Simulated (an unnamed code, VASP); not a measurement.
Two plane-wave programs on TaAs

```xyz
4
Lattice="-1.7218 1.7218 5.8679 1.7218 -1.7218 5.8679 1.7218 1.7218 -5.8679" Properties=species:S:1:pos:R:3 pbc="T T T"
Ta    1.7218    0.0000    5.8676
Ta    0.0000    0.0000    8.8015
As    1.7218    0.0000    0.9698
As    0.0000    0.0000    3.9037
```

Alike in both runs: task relaxation of cell and atoms; functional PBE; k mesh 18 × 18 × 18; occupations gaussian, width 0.1 eV; no spin polarisation.

|  | VASP | unnamed code |
| --- | --- | --- |
| version | VASP 6.6.1 | unnamed code |
| potentials or method | VASP PAW PBE potentials, release 64 (Ta_pv, As) | scalar-relativistic, plane waves, PAW |
| plane-wave cutoff (eV) | 500 | 420 |
| valence electrons in the cell | 32 | 56 |

The unnamed code gave:

* gap on the k mesh at the Fermi level, each at its own relaxed structure (eV): none
* relaxed volume (Å³/atom): 17.59
* relaxed length of the cell vector where the two differ most in proportion (Å): 6.358

Task: Estimate VASP's values.

Result: gap on the k mesh at the Fermi level, each at its own relaxed structure (eV): none; relaxed volume (Å³/atom): 17.64; relaxed length of the cell vector where the two differ most in proportion (Å): 6.362.

A gap of «none» marks a metal or a gap that the smearing closes. VASP's potentials hold 32 valence electrons a cell and the unnamed code's 56, so a difference there can come from the potentials and not from the codes.

Spin-orbit coupling is off throughout.

Cost of the runs:

- unnamed code: 10 min of wall time on 1 thread of an Arm Neoverse V1, started by `dft run input.yaml --threads 1 --pin off --max-ram 2560MiB --backend cpu --events-out ev --progress --plain --runs-dir out`.

Each run was timed once on a shared host, so it is rough. The unnamed code's time covers its whole relaxation, of 5 steps. The unnamed code was a development build.
